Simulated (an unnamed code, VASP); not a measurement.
## CrB in VASP and in the unnamed code

```
CELL_PARAMETERS angstrom
0.00000 2.07968 2.07968
2.07968 0.00000 2.07968
2.07968 2.07968 0.00000
ATOMIC_POSITIONS crystal
Cr 0.50000 0.50000 0.50000
B 0.00000 0.00000 0.00000
```

Alike in both runs: task single point; functional PBE; k mesh 9 × 9 × 9; occupations fermi-dirac, width 0.05 eV; collinear spin; fixed moment 4.5 μB.

```csv
,VASP,unnamed code
version,VASP 6.6.1,unnamed code
potentials or method,"VASP PAW PBE potentials, release 64 (Cr_pv, B)",unnamed-code PAW
plane-wave cutoff (eV),500,420
valence electrons in the cell,15,17
```

```csv
,VASP,unnamed code,unnamed code less VASP
net moment per atom (μB),2.25,2.25,0.000
size of the moment on the site where the two differ most (μB),3.58,2.91,-0.674
```

Site moments also hang on the region over which each program counts them. VASP's potentials hold 15 valence electrons a cell and the unnamed code's 17, so a difference there can come from the potentials and not from the codes.

How long it took:

- unnamed code: 1.1 s of wall time on 2 threads of an Arm Neoverse V1, started by `dft run input.yaml --threads 2 --pin off --max-ram 5632MiB --backend cpu --events-out ev --progress --plain --runs-dir out`.

Each time is that of a single run on a shared host, so it is rough. A time includes anything else that the run computed. The unnamed code was a development build.
